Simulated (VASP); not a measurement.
ZnSiP2: single point with r2SCAN

ZnSiP2:

```
Zn Si P
1.0
    10.70713   -0.00005   -0.00001
    -0.00005   10.70713   -0.00001
    -0.00001   -0.00001   10.44275
Zn Si P
16 16 32
Cartesian
  10.7039 0.0005 0.0031
  10.7039 5.3540 0.0031
  5.3504 0.0005 0.0031
  5.3503 5.3541 0.0031
  0.0005 2.6736 2.6138
  0.0005 8.0272 2.6138
  5.3541 2.6736 2.6138
  5.3540 8.0271 2.6138
  2.6772 10.7039 7.8352
  2.6773 5.3504 7.8352
  8.0308 10.7039 7.8352
  8.0308 5.3503 7.8352
  2.6736 2.6773 5.2245
  2.6735 8.0308 5.2245
  8.0271 2.6773 5.2245
  8.0271 8.0308 5.2245
  0.0041 0.0015 5.2192
  0.0040 5.3551 5.2192
  5.3576 0.0015 5.2192
  5.3576 5.3550 5.2192
  2.6783 0.0041 2.6085
  2.6783 5.3576 2.6085
  8.0318 0.0040 2.6085
  8.0318 5.3576 2.6085
  2.6808 2.6783 10.4406
  2.6808 8.0318 10.4406
  8.0344 2.6782 10.4406
  8.0344 8.0318 10.4406
  0.0015 2.6809 7.8299
  0.0015 8.0344 7.8299
  5.3550 2.6808 7.8299
  5.3550 8.0344 7.8299
  1.4160 1.3399 1.3022
  1.4160 6.6935 1.3022
  6.7696 1.3399 1.3022
  6.7696 6.6935 1.3022
  1.2601 1.3345 6.5289
  1.2601 6.6881 6.5289
  6.6137 1.3345 6.5289
  6.6137 6.6881 6.5289
  3.9369 4.0113 1.3075
  3.9369 9.3649 1.3075
  9.2905 4.0113 1.3075
  9.2905 9.3648 1.3075
  4.0113 1.2601 3.9182
  4.0113 6.6137 3.9182
  9.3649 1.2601 3.9182
  9.3649 6.6137 3.9182
  1.3399 4.0928 3.9129
  1.3399 9.4464 3.9129
  6.6935 4.0928 3.9129
  6.6934 9.4463 3.9128
  1.3345 3.9369 9.1396
  1.3345 9.2905 9.1396
  6.6881 3.9369 9.1396
  6.6881 9.2905 9.1396
  4.0928 4.0167 6.5236
  4.0928 9.3702 6.5235
  9.4463 4.0166 6.5235
  9.4463 9.3702 6.5235
  4.0167 1.4160 9.1342
  4.0167 6.7696 9.1342
  9.3702 1.4160 9.1342
  9.3702 6.7695 9.1342
```

```
Program                : VASP 6.6.1
Task                   : single point
Functional             : r2SCAN
Potentials or basis    : VASP PAW PBE potentials, release 64 (Zn, Si, P)
Cutoff                 : 550 eV
k mesh                 : 1 × 1 × 1
Occupations            : fermi-dirac, width 0.05 eV
Spin                   : no spin polarisation
Dipole correction      : no
Further INCAR settings : LREAL = Auto; ALGO = Normal; EDIFF = 1e-06; NBANDS = 246
```

* Pressure: 1.4 GPa
* Largest force: 0.351 eV/Å
* Band gap on the k mesh: 1.51 eV

Forces on the atoms (eV/Å):
```
Zn   0.004 -0.007 -0.008
Zn   0.004 -0.007 -0.008
Zn   0.004 -0.007 -0.008
Zn   0.004 -0.007 -0.008
Zn  -0.007  0.004 -0.008
Zn  -0.007  0.004 -0.008
Zn  -0.007  0.004 -0.008
Zn  -0.007  0.004 -0.008
Zn  -0.007  0.004 -0.008
Zn  -0.007  0.004 -0.008
Zn  -0.007  0.004 -0.008
Zn  -0.007  0.004 -0.008
Zn   0.004 -0.007 -0.008
Zn   0.004 -0.007 -0.008
Zn   0.004 -0.007 -0.008
Zn   0.004 -0.007 -0.008
Si  -0.054 -0.031 -0.007
Si  -0.054 -0.031 -0.007
Si  -0.054 -0.031 -0.007
Si  -0.054 -0.031 -0.007
Si  -0.031 -0.054 -0.007
Si  -0.031 -0.054 -0.007
Si  -0.031 -0.054 -0.007
Si  -0.031 -0.054 -0.007
Si  -0.054 -0.031 -0.007
Si  -0.054 -0.031 -0.007
Si  -0.054 -0.031 -0.007
Si  -0.054 -0.031 -0.007
Si  -0.031 -0.054 -0.007
Si  -0.031 -0.054 -0.007
Si  -0.031 -0.054 -0.007
Si  -0.031 -0.054 -0.007
P    0.351 -0.003  0.011
P    0.351 -0.003  0.011
P    0.351 -0.003  0.011
P    0.351 -0.003  0.011
P   -0.307  0.047  0.005
P   -0.307  0.047  0.005
P   -0.307  0.047  0.005
P   -0.307  0.047  0.005
P   -0.307  0.047  0.005
P   -0.307  0.047  0.005
P   -0.307  0.047  0.005
P   -0.307  0.047  0.005
P    0.047 -0.307  0.005
P    0.047 -0.307  0.005
P    0.047 -0.307  0.005
P    0.047 -0.307  0.005
P   -0.003  0.351  0.011
P   -0.003  0.351  0.011
P   -0.003  0.351  0.011
P   -0.003  0.351  0.011
P    0.047 -0.307  0.005
P    0.047 -0.307  0.005
P    0.047 -0.307  0.005
P    0.047 -0.307  0.005
P    0.351 -0.003  0.011
P    0.351 -0.003  0.011
P    0.351 -0.003  0.011
P    0.351 -0.003  0.011
P   -0.003  0.351  0.011
P   -0.003  0.351  0.011
P   -0.003  0.351  0.011
P   -0.003  0.351  0.011
```

Stress tensor (GPa, compression positive):
```
1.58 0.05 0.05
0.05 1.58 0.05
0.05 0.05 1.06
```

Levels at points of the mesh, in eV from the valence-band top:
```csv
k point,band 206,band 207,band 208,band 209,band 210,band 211
"(0.00, 0.00, 0.00)",-0.13,-0.12,0.00,1.51,1.71,1.71
```

Run time: 27 min on 1 thread of Oxide Virtual Turin-like Processor, with other jobs on the host, peak memory 1.2 GiB.

Caveat: the k points lie up to 0.60 Å⁻¹ apart; the PAW data sets were made with another functional, which shifts forces and pressure a little. A k mesh can miss the band edges.
